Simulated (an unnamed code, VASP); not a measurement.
## GaSnH3 in VASP and in the unnamed code

File INCAR:

```
ALGO = Normal ; EDIFF = 1E-6
EDIFFG = -0.04 ; ENCUT = 600
GGA = PE ; IBRION = 2
ISIF = 3 ; ISMEAR = 0
LASPH = T ; LCHARG = F
LREAL = F ; LWAVE = F
NELM = 60 ; NSW = 90
PREC = Accurate ; SIGMA = 0.1
```

KPOINTS

```
k-points
0
Gamma
  4 4 4
```

File POSCAR:

```
GaSnH3
1.0
    3.8998398200      0.0000000000      0.0000000000
    0.0000000000      3.8998398200      0.0000000000
    0.0000000000      0.0000000000      5.5988364000
Ga Sn H
1 1 3
Direct
    0.5000000000      0.5000000000      0.5000000000
    0.0000000000      0.0000000000      0.0000000000
    0.0000000000      0.5000000000      0.5000000000
    0.5000000000      0.0000000000      0.5000000000
    0.0000000000      0.0000000000      0.5000000000
```

Input for the unnamed code:

```yaml
crystal:
  lattice:
    - [3.89983982, 0.0, 0.0]
    - [0.0, 3.89983982, 0.0]
    - [0.0, 0.0, 5.5988364]
  atoms:
    - { symbol: Ga, position: [0.5, 0.5, 0.5] }
    - { symbol: Sn, position: [0.0, 0.0, 0.0] }
    - { symbol: H, position: [0.0, 0.5, 0.5] }
    - { symbol: H, position: [0.5, 0.0, 0.5] }
    - { symbol: H, position: [0.0, 0.0, 0.5] }
basis:
  ecutwfc: 420
kpoints:
  mp_grid: { grid: [4, 4, 4] }
hamiltonian:
  xc: pbe
scf:
  occupations: { method: gaussian, width: 0.1 }
  lower_state_search: "off"
output:
  forces: true
  stress: true
  eigenvalues: true
relax:
  adjacent_minimum: "off"
  f_tol: 0.04
  max_steps: 70
  cell: { stress_tol: 0.4 }
```

Alike in both runs: task relaxation of cell and atoms; functional PBE; k mesh 4 × 4 × 4; occupations gaussian, width 0.1 eV; no spin polarisation.

```csv
,VASP,unnamed code
version,VASP 6.6.1,unnamed code
potentials or method,"VASP PAW PBE potentials, release 64 (Ga_d, Sn_d, H), cutoff 600 eV","scalar-relativistic, plane waves, PAW"
valence electrons in the cell,30,30
```

|  | VASP | unnamed code | unnamed code less VASP |
| --- | --- | --- | --- |
| gap on the k mesh at the Fermi level, each at its own relaxed structure (eV) | none | none | - |
| relaxed volume (Å³/atom) | 11.98 | 11.97 | -0.012 |
| relaxed length of the cell vector where the two differ most in proportion (Å) | 4.253 | 4.249 | -0.0039 |

A gap of «none» marks a metal or a gap that the smearing closes.

The k mesh is coarse, so the values compare programs but aren't converged. Noted on VASP's run: the volume moved by over 15 %.

Cost of the runs:

|  | VASP | unnamed code |
| --- | --- | --- |
| wall time | not given | 16 s |
| run on | 1 core | 1 thread |
| processor | virtual AMD Turin | AMD EPYC 7B13 (Zen 3) |
| launch command | `mpirun -np 1 vasp_std > vasp.out` | `dft run input.yaml --threads 1 --pin off --max-ram 2560MiB --backend cpu --events-out ev --progress --plain --runs-dir out` |

Each time is that of a single run on a shared host, so it is rough. The unnamed code's time covers its whole relaxation, of 9 steps. The unnamed code was a development build.
